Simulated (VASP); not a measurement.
# VN2 (I4/mcm) in VASP: further runs, part 2 of 2

VASP 6.6.1. Earlier steps stand in the parts before.

### Step 3. Single point, PBE (strain -0.025 along x and y, +0.025 along z)

The input, INCAR:

```
ALGO = Fast
EDIFF = 1E-6
ENCUT = 520
GGA = PE
ISIF = 2
ISMEAR = 0
LASPH = T
LCHARG = F
LREAL = F
LWAVE = F
NBANDS = 32
NELM = 80
PREC = Accurate
SIGMA = 0.15
```

The input, KPOINTS:

```
k-points
0
Gamma
  16 16 16
```

The input, POSCAR:

```
VN2
1.0
   -2.0995152647      2.0995152647      2.5463471024
    2.0995152647     -2.0995152647      2.5463471024
    2.0995152647      2.0995152647     -2.5463471024
V N
2 4
Direct
    0.2500000000      0.2500000000      0.0000000000
    0.7500000000      0.7500000000      0.0000000000
    0.1135731475      0.6135731475      0.7271462950
    0.6135731475      0.8864268525      0.5000000000
    0.8864268525      0.3864268525      0.2728537050
    0.3864268525      0.1135731475      0.5000000000
```

Potentials or basis: VASP PAW PBE potentials, release 64 (V_sv, N).

Run with:

```bash
cat potpaw_PBE.64/V_sv/POTCAR potpaw_PBE.64/N/POTCAR > POTCAR
mpirun -np 1 vasp_std > vasp.out
```

OUTCAR:

```text
EDIFF = 1E-6
   ENCUT = 520
   GGA = PE
   ISIF = 2
   ISMEAR = 0
   LASPH = T
   LREAL = F
   NELM = 80
   PREC = Accurate

 ion  position               nearest neighbor table
   1  0.250  0.250  0.000-   4 2.12   3 2.12   5 2.12   4 2.12   6 2.12   6 2.12   3 2.12   5 2.12
                             2 2.55   2 2.55
   2  0.750  0.750  0.000-   6 2.12   3 2.12   5 2.12   6 2.12   5 2.12   4 2.12   4 2.12   3 2.12
                             1 2.55   1 2.55
   3  0.114  0.614  0.727-   5 1.35   2 2.12   1 2.12   1 2.12   2 2.12
   4  0.614  0.886  0.500-   6 1.35   1 2.12   1 2.12   2 2.12   2 2.12
   5  0.886  0.386  0.273-   3 1.35   2 2.12   1 2.12   2 2.12   1 2.12
   6  0.386  0.114  0.500-   4 1.35   2 2.12   2 2.12   1 2.12   1 2.12

  LATTYP: Found a body centered tetragonal cell.
 ALAT       =     4.1990305294
 C/A-ratio  =     1.2128261915

  Lattice vectors:

 A1 = (  -2.0995152647,   2.0995152647,   2.5463471024)
 A2 = (   2.0995152647,  -2.0995152647,   2.5463471024)
 A3 = (   2.0995152647,   2.0995152647,  -2.5463471024)

Analysis of symmetry for initial positions (statically):
=====================================================================
[... 183 lines left out ...]

 E-fermi :  11.9705     XC(G=0): -13.8097

 val. band max:       11.9688994976   @ k =  -0.3125   0.4375   0.2500
 cond. band min:      11.9711784749   @ k =  -0.1875   0.2500   0.1875
 fundamental gap:      0.0022789773
 Fermi energy:        11.9705283637

 k-point     1 :       0.0000    0.0000    0.0000
  band No.  band energies     occupation
      1     -53.6428      2.00000
      2     -53.4972      2.00000
      3     -27.7126      2.00000
      4     -27.5234      2.00000
      5     -27.5234      2.00000
      6     -27.4587      2.00000
[... 829 lines left out ...]
     31      14.4457      0.00000
     32      16.4375      0.00000

 [... further k-points ...]
[... 5 lines left out ...]
  --------------------------------------------------------------------------------------
  -------------------------------------------------------------------------------------
  Total        5.6646537      5.6646537     -1.1508125      0.0000000     -0.0000000      0.0000000
  in kB      202.1474542    202.1474542    -41.0676152      0.0000000     -0.0000000      0.0000000
  external PRESSURE =     121.0757644 kB  Pullay stress =       0.0000000 kB

 VOLUME and BASIS-vectors are now :
 -----------------------------------------------------------------------------
  energy-cutoff  :      520.00
  volume of cell :       44.90
      direct lattice vectors                 reciprocal lattice vectors
    -2.099515265  2.099515265  2.546347102     0.000000000  0.238150209  0.196359718
     2.099515265 -2.099515265  2.546347102     0.238150209  0.000000000  0.196359718
     2.099515265  2.099515265 -2.546347102     0.238150209  0.238150209  0.000000000

 POSITION                                       TOTAL-FORCE (eV/Angst)
 -----------------------------------------------------------------------------------
      0.00000      0.00000      1.27317         0.000000      0.000000      0.000000
      0.00000      0.00000      3.81952         0.000000      0.000000      0.000000
      2.57641      0.47690      0.00000         0.358545      0.358545     -0.000000
      1.62262      0.47690      2.54635        -0.358545      0.358545      0.000000
     -0.47690      1.62262      2.54635        -0.358545     -0.358545      0.000000
      0.47690      1.62262      0.00000         0.358545     -0.358545      0.000000
 -----------------------------------------------------------------------------------
    total drift:                                0.000000     -0.000000      0.000000

  FREE ENERGIE OF THE ION-ELECTRON SYSTEM (eV)
  ---------------------------------------------------
  free  energy   TOTEN  =       -53.1987823624 eV

  energy  without entropy=      -53.1700046592  energy(sigma->0) =      -53.18439351
```

OSZICAR:

```text
N       E                     dE             d eps       ncg     rms          rms(c)
DAV:   1     0.579127377385E+03    0.57913E+03   -0.26374E+04 22400   0.164E+03
DAV:   2    -0.220923636500E+02   -0.60122E+03   -0.55927E+03 24800   0.516E+02
DAV:   3    -0.648619684672E+02   -0.42770E+02   -0.41569E+02 24904   0.145E+02
DAV:   4    -0.658154350185E+02   -0.95347E+00   -0.94831E+00 27720   0.203E+01
DAV:   5    -0.658344637912E+02   -0.19029E-01   -0.19021E-01 25416   0.257E+00    0.428E+01
RMM:   6    -0.601333074019E+02    0.57012E+01   -0.65971E+01 24965   0.522E+01    0.230E+01
RMM:   7    -0.539828580361E+02    0.61504E+01   -0.12354E+01 22336   0.282E+01    0.165E+01
RMM:   8    -0.532530836644E+02    0.72977E+00   -0.19932E+00 25217   0.983E+00    0.300E+00
RMM:   9    -0.531951853037E+02    0.57898E-01   -0.39872E-01 27473   0.354E+00    0.854E-01
RMM:  10    -0.531986228314E+02   -0.34375E-02   -0.74058E-02 30139   0.141E+00    0.347E-01
RMM:  11    -0.531984906220E+02    0.13221E-03   -0.13147E-02 27148   0.762E-01    0.178E-01
RMM:  12    -0.531987599511E+02   -0.26933E-03   -0.41830E-03 29179   0.360E-01    0.127E-01
RMM:  13    -0.531987815892E+02   -0.21638E-04   -0.73515E-04 31860   0.150E-01    0.437E-02
RMM:  14    -0.531987849194E+02   -0.33302E-05   -0.79064E-05 29407   0.554E-02    0.317E-02
RMM:  15    -0.531987820735E+02    0.28459E-05   -0.15946E-05 25155   0.319E-02    0.735E-03
RMM:  16    -0.531987823624E+02   -0.28883E-06   -0.40378E-06 20454   0.127E-02
   1 F= -.53198782E+02 E0= -.53184394E+02  d E =-.287777E-01
```

Wall time 17 min (1 thread of AMD EPYC 9755, shared host); peak memory 0.43 GiB.

Results:

```
Free energy            : -53.1988 eV
Pressure               : 12.1 GPa
Largest force          : 0.507 eV/Å
Band gap on the k mesh : zero (bands 23 and 24 overlap by 0.42 eV)
```

Forces in eV/Å, atoms in the order of the input:
```
V    0.000  0.000  0.000
V    0.000  0.000  0.000
N    0.359  0.359  0.000
N   -0.359  0.359  0.000
N   -0.359 -0.359  0.000
N    0.359 -0.359  0.000
```

Stress tensor (GPa, compression positive):
```
20.21  0.00  0.00
 0.00 20.21  0.00
 0.00  0.00 -4.11
```

Caveat: the cell differs from its parent crystal (strain -0.025 along x and y, +0.025 along z); the stress differs along the axes, from -4 to 20 GPa; the run has no spin polarisation.

### Step 4. Single point, PBE (strain -0.025 along x and y, +0.050 along z)

The input, INCAR:

```
  ALGO = Fast
  EDIFF = 1E-7
  ENCUT = 520
  GGA = PE
  ISIF = 2
  ISMEAR = 0
  LASPH = T
  LCHARG = F
  LREAL = F
  LWAVE = F
  NBANDS = 32
  NELM = 60
  PREC = Accurate
  SIGMA = 0.15
```

KPOINTS is that of step 3.

POSCAR, as its differences from that of step 3:

```diff
@@ -2,5 +2,5 @@
 1.0
-   -2.0995152647      2.0995152647      2.5463471024
-    2.0995152647     -2.0995152647      2.5463471024
-    2.0995152647      2.0995152647     -2.5463471024
+   -2.0995152647      2.0995152647      2.6084531293
+    2.0995152647     -2.0995152647      2.6084531293
+    2.0995152647      2.0995152647     -2.6084531293
 V N
```

Run with:

```bash
cat potpaw_PBE.64/V_sv/POTCAR potpaw_PBE.64/N/POTCAR > POTCAR
mpirun -np 1 vasp_std > vasp.out
```

Run time: 17 min. Hardware: 1 thread of AMD EPYC 9755, shared host; peak memory 0.43 GiB.

Results (log left out):

```
Free energy            : -53.1270 eV
Pressure               : 4.9 GPa
Largest force          : 0.412 eV/Å
Band gap on the k mesh : zero (bands 23 and 24 overlap by 0.49 eV)
```

Forces in eV/Å, atoms in the order of the input:
```
V    0.000  0.000  0.000
V    0.000  0.000  0.000
N    0.291  0.291  0.000
N   -0.291  0.291  0.000
N   -0.291 -0.291  0.000
N    0.291 -0.291  0.000
```

Stress tensor (GPa, compression positive):
```
 15.92   0.00   0.00
  0.00  15.92   0.00
  0.00   0.00 -17.21
```

Levels at points of the mesh, in eV from the Fermi level:
```
           k point  band 20  band 21  band 22  band 23  band 24  band 25  band 26  band 27
(0.00, 0.00, 0.00)    -2.86    -2.52    -2.52    -2.06     0.75     0.75     0.93     0.98
(0.50, 0.00, 0.00)    -3.21    -3.17    -3.17     0.24     0.24     0.77     0.77     0.85
(0.50, 0.50, 0.00)    -4.53    -2.69    -2.42    -1.01     0.31     0.58     1.25     1.65
(0.50, 0.50, 0.50)    -2.55    -2.55    -0.76    -0.32     0.15     0.20     0.55     1.63
```

Caveat: the cell differs from its parent crystal (strain -0.025 along x and y, +0.050 along z); the stress differs along the axes, from -17 to 16 GPa; the run has no spin polarisation.

### Step 5. Overview

| cell | further INCAR settings | gap on the mesh (eV) | pressure (GPa) | largest force (eV/Å) |
| --- | --- | --- | --- | --- |
| a = 3.891 Å, angles 112.8, 112.8, 103.0°, 6 atoms | ALGO = Fast; EDIFF = 1e-07; NBANDS = 32 | none | 8.8 | 0.15 |
| a = 3.911 Å, angles 115.1, 115.1, 98.8°, 6 atoms | ALGO = Fast; EDIFF = 1e-06; NBANDS = 32 | none | 12.1 | 0.51 |
| a = 3.952 Å, angles 115.8, 115.8, 97.4°, 6 atoms | ALGO = Fast; EDIFF = 1e-07; NBANDS = 32 | none | 4.9 | 0.41 |

Alike in all rows: task single point; level PBE; potentials or basis VASP PAW PBE potentials, release 64 (V_sv, N); no spin polarisation; k mesh 16 × 16 × 16; cutoff (eV) 520; smearing gaussian 0.15 eV.

Caveats: the run has no spin polarisation; the stress differs along the axes, from 4 to 18 GPa (at least some runs); the stress differs along the axes, from -4 to 20 GPa (at least some runs); the stress differs along the axes, from -17 to 16 GPa (at least some runs).

Total energies depend on the potentials used, so only differences within one code and one set of settings carry meaning.
